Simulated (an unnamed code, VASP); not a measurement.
## One calculation of SnGe2Te3, two programs

```
Sn Ge Te
1.0
     4.31763    0.00000    0.00000
    -2.15882    3.73918    0.00000
     0.00000    0.00000   11.11158
Sn Ge Te
1 2 3
Direct
  0.33333 0.66667 0.33770
  0.00000 0.00000 0.99643
  0.66667 0.33333 0.67828
  0.00000 0.00000 0.49066
  0.66667 0.33333 0.12600
  0.33333 0.66667 0.80793
```

Alike in both runs: task relaxation of cell and atoms; functional PBE; k mesh 12 × 12 × 4; occupations gaussian, width 0.02 eV; no spin polarisation.

|  | VASP | unnamed code |
| --- | --- | --- |
| version | VASP 6.6.1 | unnamed code |
| potentials or method | VASP PAW PBE potentials, release 64 (Sn_d, Ge_d, Te) | scalar-relativistic, plane waves, PAW |
| plane-wave cutoff (eV) | 600 | 420 |
| valence electrons in the cell | 60 | 90 |

```tsv
	VASP	unnamed code	unnamed code less VASP
gap on the k mesh at the Fermi level, each at its own relaxed structure (eV)	0.52	0.52	0.000
relaxed volume (Å³/atom)	29.72	29.75	+0.023
relaxed length of the cell vector where the two differ most in proportion (Å)	11.035	11.053	+0.0172
```

VASP's potentials hold 60 valence electrons a cell and the unnamed code's 90, so a difference there can come from the potentials and not from the codes.

Spin-orbit coupling is off throughout.

How long it took:

- unnamed code: 73 s of wall time on 4 threads of an Arm Neoverse V2, started by `dft run input.yaml --threads 4 --pin off --max-ram 8192MiB --backend cpu --events-out ev --progress --plain --runs-dir out`.

Each run was timed once on a shared host, so it is rough. The unnamed code's time covers its whole relaxation, of 5 steps. The unnamed code was a development build.
